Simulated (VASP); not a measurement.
# PaSb (P4_2/mmc) in VASP: single point with LDA

Aim: the single point of PaSb with LDA.

Everything below comes from runs of VASP 6.6.1. Logs are shortened: lines on timing, memory, paths and dates and some standing lists are left out, and cuts for length are marked.

**1. The cell of the first run**

It takes space group P4_2/mmc (No. 131, tetragonal). Conventional cell: a = 4.897 Å, b = 4.897 Å, c = 8.048 Å, α = 90.00°, β = 90.00°, γ = 90.00°. Pa (site symmetry mmm) has 4 Sb at 3.17 Å within 4.2 Å. Within 4.2 Å of Sb (site symmetry -4m2) lie 4 Pa at 3.17 Å and 2 Sb at 4.02 Å.

**2. Single point, LDA, collinear spin**

The input, INCAR:

```
ALGO     = Normal         # electronic algorithm
EDIFF    = 1E-6           # SCF threshold, eV
ENCUT    = 520            # plane-wave cutoff, eV
ISIF     = 2              # what is computed and relaxed
ISMEAR   = 0              # smearing method
ISPIN    = 2              # spin polarisation
LASPH    = T              # aspherical terms in the spheres
LCHARG   = F              # write CHGCAR
LMAXMIX  = 6              # l up to which the mixer works
LORBIT   = 11             # projections on sites
LREAL    = F              # projectors in reciprocal space
LWAVE    = F              # write WAVECAR
MAGMOM   = 1.43 1.43 0 0  # initial moments
NBANDS   = 30             # bands
NELM     = 150            # most SCF steps
PREC     = Accurate       # precision mode
SIGMA    = 0.05           # smearing width, eV
```

The input, KPOINTS:

```
k-points
0
Gamma
  4 4 4
```

The input, POSCAR:

```
PaSb
1.0
    4.8973583854      0.0000000000      0.0000000000
    0.0000000000      4.8973583854      0.0000000000
    0.0000000000      0.0000000000      8.0475170571
Pa Sb
2 2
Direct
    0.0000000000      0.5000000000      0.0000000000
    0.5000000000      0.0000000000      0.5000000000
    0.0000000000      0.0000000000      0.2500000000
    0.0000000000      0.0000000000      0.7500000000
```

Potentials or basis: VASP PAW LDA potentials, release 64 (Pa, Sb).

The run is started by

```bash
$ cat potpaw_LDA.64/Pa/POTCAR potpaw_LDA.64/Sb/POTCAR > POTCAR
$ mpirun -np 1 vasp_std > vasp.out
```

OUTCAR:

```text
EDIFF = 1E-6
   ENCUT = 520
   ISIF = 2
   ISMEAR = 0
   ISPIN = 2
   LASPH = T
   LORBIT = 11
   LREAL = F
   NELM = 150
   PREC = Accurate

 ion  position               nearest neighbor table
   1  0.000  0.500  0.000-   3 3.17   4 3.17   3 3.17   4 3.17
   2  0.500  0.000  0.500-   3 3.17   4 3.17   3 3.17   4 3.17
   3  0.000  0.000  0.250-   1 3.17   2 3.17   1 3.17   2 3.17
   4  0.000  0.000  0.750-   1 3.17   2 3.17   1 3.17   2 3.17

  LATTYP: Found a simple tetragonal cell.
 ALAT       =     4.8973583854
 C/A-ratio  =     1.6432362968

  Lattice vectors:

 A1 = (   4.8973583854,   0.0000000000,   0.0000000000)
 A2 = (   0.0000000000,   4.8973583854,   0.0000000000)
 A3 = (   0.0000000000,   0.0000000000,   8.0475170571)

Analysis of symmetry for initial positions (statically):
=====================================================================
 Subroutine PRICEL returns:
 Original cell was already a primitive cell.

 Routine SETGRP: Setting up the symmetry group for a
 simple tetragonal supercell.

 Subroutine GETGRP returns: Found 16 space group operations
 (whereof  8 operations were pure point group operations)
 out of a pool of 16 trial point group operations.

The static configuration has the point symmetry D_2h.
 The point group associated with its full space group is D_4h.

Analysis of symmetry for dynamics (positions and initial velocities):
=====================================================================
 Subroutine PRICEL returns:
 Original cell was already a primitive cell.

 Routine SETGRP: Setting up the symmetry group for a
 simple tetragonal supercell.

 Subroutine GETGRP returns: Found 16 space group operations
 (whereof  8 operations were pure point group operations)
 out of a pool of 16 trial point group operations.

The dynamic configuration has the point symmetry D_2h.
 The point group associated with its full space group is D_4h.

Analysis of structural, dynamic, and magnetic symmetry:
=====================================================================
 Subroutine PRICEL returns:
 Original cell was already a primitive cell.

 Routine SETGRP: Setting up the symmetry group for a
 simple tetragonal supercell.

 Subroutine GETGRP returns: Found 16 space group operations
 (whereof  8 operations were pure point group operations)
 out of a pool of 16 trial point group operations.

The overall configuration has the point symmetry D_2h.
 The point group associated with its full space group is D_4h.

 Subroutine INISYM returns: Found 16 space group operations
 (whereof  8 operations are pure point group operations),
 and found     1 'primitive' translations

----------------------------------------------------------------------------------------

                                     Primitive cell

  volume of cell :     193.0126

  direct lattice vectors                    reciprocal lattice vectors
     4.897358385  0.000000000  0.000000000     0.204191713  0.000000000  0.000000000
     0.000000000  4.897358385  0.000000000     0.000000000  0.204191713  0.000000000
     0.000000000  0.000000000  8.047517057     0.000000000  0.000000000  0.124261930

  length of vectors
     4.897358385  4.897358385  8.047517057     0.204191713  0.204191713  0.124261930

  position of ions in fractional coordinates (direct lattice)
     0.000000000  0.500000000  0.000000000
     0.500000000  0.000000000  0.500000000
     0.000000000  0.000000000  0.250000000
     0.000000000  0.000000000  0.750000000

  ion indices of the primitive-cell ions
   primitive index   ion index
                 1           1
                 2           2
                 3           3
                 4           4

----------------------------------------------------------------------------------------

 KPOINTS: k-points

Automatic generation of k-mesh.
 Grid dimensions read from file:
 generate k-points for:    4    4    4

 Generating k-lattice:

  Cartesian coordinates                     Fractional coordinates (reciprocal lattice)
     0.051047928  0.000000000  0.000000000     0.250000000  0.000000000  0.000000000
     0.000000000  0.051047928  0.000000000     0.000000000  0.250000000  0.000000000
     0.000000000  0.000000000  0.031065482     0.000000000  0.000000000  0.250000000

  Length of vectors
     0.051047928  0.051047928  0.031065482

  Shift w.r.t. Gamma in fractional coordinates (k-lattice)
     0.000000000  0.000000000  0.000000000

 Subroutine IBZKPT returns following result:
 ===========================================

 Found     18 irreducible k-points:

 Following reciprocal coordinates:
            Coordinates               Weight
  0.000000  0.000000  0.000000      1.000000
  0.250000  0.000000  0.000000      4.000000
  0.500000  0.000000  0.000000      2.000000
  0.250000  0.250000  0.000000      4.000000
  0.500000  0.250000  0.000000      4.000000
  0.500000  0.500000  0.000000      1.000000
[... 10 lines left out ...]
  0.500000  0.250000  0.500000      4.000000
  0.500000  0.500000  0.500000      1.000000
   k-points           NKPTS =     18   k-points in BZ     NKDIM =     18   number of bands    NBANDS=     30
   number of dos      NEDOS =    301   number of ions     NIONS =      4
   total plane-waves  NPLWV =  77760
   dimension x,y,z NGX =    36 NGY =   36 NGZ =   60
   dimension x,y,z NGXF=    72 NGYF=   72 NGZF=  120
   ions per type =               2   2
   NGX,Y,Z   is equivalent  to a cutoff of  12.22, 12.22, 12.39 a.u.
   NGXF,Y,Z  is equivalent  to a cutoff of  24.44, 24.44, 24.79 a.u.
 SYSTEM =  unknown system
   PREC   = accura    normal or accurate (medium, high low for compatibility)
   ISTART =      0    job   : 0-new  1-cont  2-samecut
   ICHARG =      2    charge: 1-file 2-atom 10-const
   ISPIN  =      2    spin polarized calculation?
   LNONCOLLINEAR =      F non collinear calculations
   LSORBIT =      F    spin-orbit coupling
   LASPH  =      T    aspherical Exc in radial PAW
   ENCUT  =  520.0 eV  38.22 Ry    6.18 a.u.   9.11  9.11 14.96*2*pi/ulx,y,z
   NELM   =    150;   NELMIN=  2; NELMDL= -5     # of ELM steps
   EDIFF  = 0.1E-05   stopping-criterion for ELM
   LREAL  =      F    real-space projection
   EDIFFG = 0.1E-04   stopping-criterion for IOM
   NSW    =      0    number of steps for IOM
   IBRION =     -1    ionic relax: 0-MD 1-quasi-New 2-CG
   NFREE  =      0    steps in history (QN), initial steepest desc. (CG)
   ISIF   =      2    stress and relaxation
   ISYM   =      2    0-nonsym 1-usesym 2-fastsym
   POTIM  = 0.5000    time-step for ionic-motion
   TEBEG  =    0.0;   TEEND  =   0.0 temperature during run
   PSTRESS=    0.0 pullay stress
   NELECT =      36.0000    total number of electrons
   NUPDOWN=      -1.0000    fix difference up-down
   EMIN   =  10.00;   EMAX   =-10.00  energy-range for DOS
[... 5 lines left out ...]
     AMIX     =   0.40;   BMIX     =  1.00
     AMIX_MAG =   1.60;   BMIX_MAG =  1.00
  volume/ion in A,a.u.               =      48.25       325.63
  Fermi-wavevector in a.u.,A,eV,Ry     =   0.935364  1.767581 11.903805  0.874905
  Thomas-Fermi vector in A             =   2.062263
   LORBIT       =     11    0 simple, 1 ext, 2 COOP (PROOUT), +10 PAW based schemes
   GGA     = CA    functional components
   LHFCALC =     F    Hartree Fock is set to
   AEXX    =    0.0000 exact exchange contribution
   IVDW    =     0    specifies the selected vdW correction
   LEPSILON=     F    determine dielectric tensor
   LRPA    =     F    only Hartree local field effects (RPA)
 spin polarized calculation
 Gauss-broadening in eV      SIGMA  =   0.05
  energy-cutoff  :      520.00
  volume of cell :      193.01
 maximum number of plane-waves:      5214
   NGX = 19   NGY = 19   NGZ = 29

 number of electron      36.0000002 magnetization       3.2235813

 Free energy of the ion-electron system (eV)
  ---------------------------------------------------
  ext. energy  EPLUGINS =         0.00000000
  ---------------------------------------------------
  free energy    TOTEN  =       -26.16814116 eV

  energy without entropy =      -26.13339344  energy(sigma->0) =      -26.15076730

 E-fermi :   4.2414     XC(G=0):  -8.3493

 val. band max:        4.2375106345   @ k =   0.5000   0.2500   0.5000
 cond. band min:       4.2432860843   @ k =   0.2500   0.0000   0.2500
 fundamental gap:      0.0057754499
 Fermi energy:         4.2414195019

 spin component 1

 k-point     1 :       0.0000    0.0000    0.0000
  band No.  band energies     occupation
      1     -38.5550      1.00000
      2     -38.5540      1.00000
      3     -15.1427      1.00000
      4     -15.1235      1.00000
      5     -15.1235      1.00000
      6     -15.0528      1.00000
[... 583 lines left out ...]
     29       4.5222      0.00000
     30       4.5223      0.00000
 Fermi energy:         4.2414195019

 spin component 2

 k-point     1 :       0.0000    0.0000    0.0000
  band No.  band energies     occupation
      1     -37.9396      1.00000
      2     -37.9384      1.00000
      3     -14.6698      1.00000
      4     -14.6090      1.00000
      5     -14.6090      1.00000
      6     -14.5717      1.00000
[... 583 lines left out ...]
     29       5.1004      0.00000
     30       5.1006      0.00000

------------------------ aborting loop because EDIFF is reached ----------------------------------------

  FORCE on cell =-STRESS in cart. coord.  units (eV):
  Direction    XX          YY          ZZ          XY          YZ          ZX
  --------------------------------------------------------------------------------------
  -------------------------------------------------------------------------------------
  Total       -8.6010702     -8.6010702     -8.0012980     -0.0000000      0.0000000      0.0000000
  in kB      -71.3965779    -71.3965779    -66.4179322     -0.0000000      0.0000000      0.0000000
  external PRESSURE =     -69.7370293 kB  Pullay stress =       0.0000000 kB

 VOLUME and BASIS-vectors are now :
 -----------------------------------------------------------------------------
  energy-cutoff  :      520.00
  volume of cell :      193.01
      direct lattice vectors                 reciprocal lattice vectors
     4.897358385  0.000000000  0.000000000     0.204191713  0.000000000  0.000000000
     0.000000000  4.897358385  0.000000000     0.000000000  0.204191713  0.000000000
     0.000000000  0.000000000  8.047517057     0.000000000  0.000000000  0.124261930

 POSITION                                       TOTAL-FORCE (eV/Angst)
 -----------------------------------------------------------------------------------
      0.00000      2.44868      0.00000         0.000000     -0.000000     -0.000000
      2.44868      0.00000      4.02376         0.000000     -0.000000     -0.000000
      0.00000      0.00000      2.01188        -0.000000     -0.000000     -0.000000
      0.00000      0.00000      6.03564         0.000000      0.000000      0.000000
 -----------------------------------------------------------------------------------
    total drift:                                0.000000      0.000000      0.000000

  FREE ENERGIE OF THE ION-ELECTRON SYSTEM (eV)
  ---------------------------------------------------
  free  energy   TOTEN  =       -26.1681411628 eV

  energy  without entropy=      -26.1333934400  energy(sigma->0) =      -26.15076730

 total charge

# of ion       s       p       d       f       tot
--------------------------------------------------
    1        2.142   5.781   0.833   1.552  10.308
    2        2.142   5.781   0.833   1.552  10.308
    3        1.145   1.378   0.015   0.000   2.537
    4        1.145   1.378   0.015   0.000   2.537
--------------------------------------------------
tot          6.573  14.317   1.696   3.105  25.691

 magnetization (x)

# of ion       s       p       d       f       tot
--------------------------------------------------
    1        0.020   0.010   0.153   1.106   1.290
    2        0.020   0.010   0.153   1.106   1.290
    3       -0.004  -0.038   0.005   0.000  -0.037
    4       -0.004  -0.038   0.005   0.000  -0.037
--------------------------------------------------
tot          0.032  -0.055   0.316   2.212   2.505
```

Wall time 3.2 min (1 thread of Intel Xeon Platinum 8488C (Sapphire Rapids), shared host); peak memory 0.35 GiB.

Results:

* Free energy: -26.1681 eV
* Pressure: -7.0 GPa
* Net moment: 3.22 μB per cell
* Site moments: Pa +1.29; Sb -0.04 μB
* Valence electrons inside the program's atomic spheres: Pa 10.31; Sb 2.54

Caveat: the cell stands under tension; spin-orbit coupling is left out, which moves the levels of the heavy elements.
